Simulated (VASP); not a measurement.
Wanted: the native input for a VASP 6.6.1 run.

```yaml
Task: single point
Functional: LDA
Potentials_or_basis: VASP PAW LDA potentials, release 64 (Ti_sv, C)
Cutoff: 600 eV
k_mesh: 8 × 8 × 8
Occupations: gaussian, width 0.1 eV
Spin: no spin polarisation
Dipole_correction: no
Further_INCAR_settings: ALGO = Normal; EDIFF = 1e-06; NBANDS = 15
```

The structure of TiC lies in POSCAR:

```
TiC
1.0
    0.0000000000      2.1657188400      2.1657188400
    2.1657188400      0.0000000000      2.1657188400
    2.1657188400      2.1657188400      0.0000000000
Ti C
1 1
Direct
    0.0000000000      0.0000000000      0.0000000000
    0.5000000000      0.5000000000      0.5000000000
```

These files were run (other wordings do the same):

INCAR

```
PREC     = Accurate       # precision mode
ENCUT    = 600            # plane-wave cutoff, eV
EDIFF    = 1E-6           # SCF threshold, eV
ISMEAR   = 0              # smearing method
SIGMA    = 0.1            # smearing width, eV
LREAL    = False          # projectors in reciprocal space
LASPH    = True           # aspherical terms in the spheres
NELM     = 120            # most SCF steps
ALGO     = Normal         # electronic algorithm
ISIF     = 2              # what is computed and relaxed
LWAVE    = False          # write WAVECAR
LCHARG   = True           # write CHGCAR
LELF     = True           # ELF
LVHAR    = True         
NBANDS   = 15             # bands
GGA_COMPAT= False
```

KPOINTS

```
regular mesh
0
Gamma
  8 8 8
```

Potentials or basis: VASP PAW LDA potentials, release 64 (Ti_sv, C).

Launch:

```console
$ cat potpaw_LDA.64/Ti_sv/POTCAR potpaw_LDA.64/C/POTCAR > POTCAR
$ mpirun -np 1 vasp_std > vasp.out
```

Results of the run:

```yaml
Pressure: -12.1 GPa
Band_gap_on_the_k_mesh: zero (bands 8 and 9 overlap by 1.04 eV)
```

Caveat: the cell stands under tension.

It took 4.8 s on 1 thread of Intel Xeon 8481C (shared host), peak memory 0.13 GiB.
